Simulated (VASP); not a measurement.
Hf, 1 atom in the cell. It takes space group Fm-3m (No. 225, cubic). The conventional cell has a = 4.469 Å, b = 4.469 Å, c = 4.469 Å, α = 90.00°, β = 90.00°, γ = 90.00°. Hf (site symmetry m-3m) has 12 Hf at 3.16 Å within 4.2 Å. This isn't the form of Hf at room conditions, which is hcp.

| Item | Value |
| --- | --- |
| Program | VASP 6.6.1 |
| Task | electric field gradients |
| Functional | PBE |
| Potentials or basis | VASP PAW PBE potentials, release 64 (Hf_pv) |
| Cutoff | 400 eV |
| k mesh | 13 × 13 × 13 |
| Occupations | fermi-dirac, width 0.03 eV |
| Spin | no spin polarisation |
| Dipole correction | no |
| Further INCAR settings | ALGO = Normal; EDIFF = 1e-08; NBANDS = 11 |

Potentials or basis: VASP PAW PBE potentials, release 64 (Hf_pv).

The run is started by

```console
$ cat potpaw_PBE.64/Hf_pv/POTCAR > POTCAR
$ mpirun -np 1 vasp_std > vasp.out
```

Hardware: 1 thread of Intel Xeon 8259CL, with other jobs on the host.

Task: Estimate the wall time of this run.

Result: Run time: 15 s on 1 thread of Intel Xeon 8259CL (shared host), peak memory 0.14 GiB. Counts: scf iterations 12, k points 84.
